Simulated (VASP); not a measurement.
# CmAs (I4mm) in VASP: electric field gradients with PBE

Aim: the electric field gradients of CmAs with PBE.

All numbers are computed with VASP 6.6.1; they aren't measurements. Logs are shortened: lines on timing, memory, paths and dates and some standing lists are left out, and cuts for length are marked.

### Step 1. The cell of the first run

The structure is tetragonal, space group I4mm (No. 107). The conventional cell has a = 4.173 Å, b = 4.173 Å, c = 5.901 Å, α = 90.00°, β = 90.00°, γ = 90.00°. Cm (site symmetry 4mm) has 6 As at 2.90 to 3.00 Å within 3.8 Å. As (site symmetry 4mm) has 6 Cm at 2.90 to 3.00 Å within 3.8 Å.

### Step 2. Electric field gradients, PBE, collinear spin (atom 2 (As) moved by [0.0, 0.0, 0.05] A)

Contents of INCAR:

```
SYSTEM = CmAs
ALGO = Normal
EDIFF = 1E-8
ENCUT = 400
GGA = PE
GGA_COMPAT = .False.
ISIF = 2
ISMEAR = -1
ISPIN = 2
LASPH = .True.
LCHARG = .False.
LEFG = .True.
LMAXMIX = 6
LORBIT = 11
LREAL = .False.
LWAVE = .False.
MAGMOM = 7 0
NBANDS = 22
NELM = 200
PREC = Accurate
SIGMA = 0.05
```

Contents of KPOINTS:

```
k-points
0
Gamma
  11 11 11
  0 0 0
```

Contents of POSCAR:

```
CmAs
1.0
    0.0000000000      2.9505000000      2.9505000000
    2.9505000000      0.0000000000      2.9505000000
    2.9505000000      2.9505000000      0.0000000000
Cm As
1 1
Direct
    0.5000000000      0.5000000000      0.5000000000
    0.0084731401      0.0084731401     -0.0084731401
```

Potentials or basis: VASP PAW PBE potentials, release 64 (Cm, As).

Launch:

```
$ cat potpaw_PBE.64/Cm/POTCAR potpaw_PBE.64/As/POTCAR > POTCAR
$ mpirun -np 1 vasp_std > vasp.out
```

OUTCAR:

```text
SYSTEM = CmAs
   EDIFF = 1E-8
   ENCUT = 400
   GGA = PE
   ISIF = 2
   ISMEAR = -1
   ISPIN = 2
   LASPH = .True.
   LORBIT = 11
   LREAL = .False.
   NELM = 200
   PREC = Accurate

 ion  position               nearest neighbor table
   1  0.500  0.500  0.500-   2 2.90   2 2.95   2 2.95   2 2.95   2 2.95   2 3.00
   2  0.008  0.008  0.992-   1 2.90   1 2.95   1 2.95   1 2.95   1 2.95   1 3.00

  LATTYP: Found a face centered cubic cell.
 ALAT       =     5.9010000000

  Lattice vectors:

 A1 = (   0.0000000000,   2.9505000000,   2.9505000000)
 A2 = (   2.9505000000,   0.0000000000,   2.9505000000)
 A3 = (   2.9505000000,   2.9505000000,   0.0000000000)

Analysis of symmetry for initial positions (statically):
=====================================================================
 Subroutine PRICEL returns:
 Original cell was already a primitive cell.

 Routine SETGRP: Setting up the symmetry group for a
 face centered cubic supercell.

 Subroutine GETGRP returns: Found  8 space group operations
 (whereof  8 operations were pure point group operations)
 out of a pool of 48 trial point group operations.

The static configuration has the point symmetry C_4v.

Analysis of symmetry for dynamics (positions and initial velocities):
=====================================================================
 Subroutine PRICEL returns:
 Original cell was already a primitive cell.

 Routine SETGRP: Setting up the symmetry group for a
 face centered cubic supercell.

 Subroutine GETGRP returns: Found  8 space group operations
 (whereof  8 operations were pure point group operations)
 out of a pool of 48 trial point group operations.

The dynamic configuration has the point symmetry C_4v.

Analysis of structural, dynamic, and magnetic symmetry:
=====================================================================
 Subroutine PRICEL returns:
 Original cell was already a primitive cell.

 Routine SETGRP: Setting up the symmetry group for a
 face centered cubic supercell.

 Subroutine GETGRP returns: Found  8 space group operations
 (whereof  8 operations were pure point group operations)
 out of a pool of 48 trial point group operations.

[... 755 lines left out ...]

 [... further k-points ...]

 spin component 2

 k-point     1 :       0.0000    0.0000    0.0000
  band No.  band energies     occupation
      1     -40.6568      1.00000
      2     -11.3743      1.00000
      3     -11.3729      1.00000
      4     -11.3729      1.00000
      5      -3.6376      1.00000
      6       6.7240      1.00000
[... 589 lines left out ...]
     21      14.0437      0.00000
     22      17.8630      0.00000

 [... further k-points ...]

------------------------ aborting loop because EDIFF is reached ----------------------------------------

  FORCE on cell =-STRESS in cart. coord.  units (eV):
  Direction    XX          YY          ZZ          XY          YZ          ZX
  --------------------------------------------------------------------------------------
  -------------------------------------------------------------------------------------
  Total        0.1762732      0.1762732      0.2534504      0.0000000     -0.0000000      0.0000000
  in kB        5.4976855      5.4976855      7.9047233      0.0000000     -0.0000000      0.0000000
  external PRESSURE =       6.3000315 kB  Pullay stress =       0.0000000 kB

 VOLUME and BASIS-vectors are now :
 -----------------------------------------------------------------------------
  energy-cutoff  :      400.00
  volume of cell :       51.37
      direct lattice vectors                 reciprocal lattice vectors
     0.000000000  2.950500000  2.950500000    -0.169462803  0.169462803  0.169462803
     2.950500000  0.000000000  2.950500000     0.169462803 -0.169462803  0.169462803
     2.950500000  2.950500000  0.000000000     0.169462803  0.169462803 -0.169462803

 POSITION                                       TOTAL-FORCE (eV/Angst)
 -----------------------------------------------------------------------------------
      2.95050      2.95050      2.95050         0.000000      0.000000      0.225596
      2.95050      2.95050      0.05000         0.000000      0.000000     -0.225596
 -----------------------------------------------------------------------------------
    total drift:                               -0.000000     -0.000000     -0.000065

  FREE ENERGIE OF THE ION-ELECTRON SYSTEM (eV)
  ---------------------------------------------------
  free  energy   TOTEN  =       -25.0635653005 eV

  energy  without entropy=      -25.0611813900  energy(sigma->0) =      -25.06237335

 Electric field gradients (V/A^2)
---------------------------------------------------------------------
 ion       V_xx      V_yy      V_zz      V_xy      V_xz      V_yz
---------------------------------------------------------------------
   1       1.365     1.365    -2.731     0.000     0.000     0.000
   2       0.722     0.722    -1.444     0.000     0.000     0.000
---------------------------------------------------------------------

 Electric field gradients after diagonalization (V/A^2)
 (convention: |V_zz| > |V_xx| > |V_yy|)
----------------------------------------------------------------------
 ion       V_xx      V_yy      V_zz     asymmetry (V_yy - V_xx)/ V_zz
----------------------------------------------------------------------
   1       1.366     1.365    -2.731       0.000
   2       0.723     0.722    -1.444       0.000
----------------------------------------------------------------------

           NMR quadrupolar parameters

 Cq : quadrupolar parameter    Cq=e*Q*V_zz/h
 eta: asymmetry parameters     (V_yy - V_xx)/ V_zz
 Q  : nuclear electric quadrupole moment in mb (millibarn)
----------------------------------------------------------------------
 ion       Cq(MHz)       eta       Q (mb)
----------------------------------------------------------------------
   1      -0.007       0.000       1.000
   2      -0.003       0.000       1.000
----------------------------------------------------------------------

 total charge

# of ion       s       p       d       f       tot
--------------------------------------------------
    1        2.153   6.273   0.739   6.984  16.150
    2        1.209   1.638   0.019   0.000   2.867
--------------------------------------------------
tot          3.363   7.912   0.758   6.984  19.016

 magnetization (x)

# of ion       s       p       d       f       tot
--------------------------------------------------
    1        0.019  -0.105   0.167   6.657   6.739
    2       -0.011  -0.090   0.009   0.000  -0.091
--------------------------------------------------
tot          0.009  -0.195   0.176   6.657   6.648
```

Wall time 5.1 min (1 thread of Intel Xeon Platinum 8375C at 2.90GHz (Ice Lake), shared host); peak memory 0.31 GiB.

Results:

* Free energy: -25.0636 eV
* Pressure: 0.6 GPa
* Largest force: 0.226 eV/Å
* Band gap on the k mesh: zero (filled and empty bands overlap)
* Net moment: 6.97 μB per cell
* Site moments: Cm +6.74; As -0.09 μB
* Largest electric field gradient by atom: Cm -2.7; As -1.4 V/Å²
* Valence electrons inside the program's atomic spheres: Cm 16.15; As 2.87

Forces in eV/Å, atoms in the order of the input:
```
Cm   0.000  0.000  0.226
As   0.000  0.000 -0.226
```

Electric field gradients, principal values (V/Å²):
| atom | least | middle | greatest (by size) |
| --- | --- | --- | --- |
| 1 Cm | 1.365 | 1.366 | -2.731 |
| 2 As | 0.722 | 0.723 | -1.444 |

Caveat: the cell differs from its parent crystal (atom 2 (As) moved by [0.0, 0.0, 0.05] A); the magnetic or orbital state may not be the lowest; without QUAD_EFG the Cq values of the log hold for a quadrupole moment of 1 mb, not for the nuclei; spin-orbit coupling is left out, which moves the levels of the heavy elements.
